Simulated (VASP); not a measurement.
**NdHf: single point with PBE**

NdHf:

```xyz
2
Lattice="3.3827 0.0000 0.0000 -1.6913 2.9295 0.0000 0.0000 0.0000 5.5923" Properties=species:S:1:pos:R:3 pbc="T T T"
Hf    0.0000    0.0000    2.7962
Nd    1.6913    0.9765    0.0000
```

```yaml
Program: VASP 6.6.1
Task: single point
Functional: PBE
Potentials_or_basis: VASP PAW PBE potentials, release 64 (Hf_pv, Nd)
Cutoff: 600 eV
k_mesh: 5 × 5 × 3
Occupations: fermi-dirac, width 0.05 eV
Spin: collinear spin, ferromagnetic start
Starting_moments: "[0.0, 3.0] μB"
Dipole_correction: no
Further_INCAR_settings: ALGO = Normal; EDIFF = 1e-06; NBANDS = 23
```

```json
{"Pressure": "-3.1 GPa", "Net moment": "3.70 μB per cell", "Site moments": "Hf -0.04; Nd +3.20 μB", "Valence electrons inside the program's atomic spheres": "Hf 8.07; Nd 11.24"}
```

Stress tensor (GPa, compression positive):
```
-3.04  0.00  0.00
 0.00 -3.04  0.00
 0.00  0.00 -3.34
```

Levels at points of the mesh, in eV from the Fermi level:
Spin up:
```
           k point  band 10  band 11  band 12  band 13  band 14  band 15  band 16  band 17  band 18  band 19
(0.00, 0.00, 0.00)    -0.20    -0.20    -0.05    -0.01     0.26     0.26     0.51     1.45     1.59     1.59
```
Spin down:
| k point | band 6 | band 7 | band 8 | band 9 | band 10 | band 11 | band 12 | band 13 | band 14 | band 15 |
| --- | --- | --- | --- | --- | --- | --- | --- | --- | --- | --- |
| (0.00, 0.00, 0.00) | -16.25 | -16.25 | -5.39 | -1.68 | 1.47 | 1.48 | 1.48 | 1.61 | 1.85 | 1.85 |

It took 91 s on 1 thread of Intel Xeon 8259CL, with other jobs on the host, peak memory 0.24 GiB.

Caveat: the k points lie up to 0.43 Å⁻¹ apart; the magnetic or orbital state may not be the lowest; spin-orbit coupling is left out, which moves the levels of the heavy elements; semilocal functionals describe open f shells poorly, which spoils levels, moments and volumes. The state reached can hang on the start; a lower one may exist.
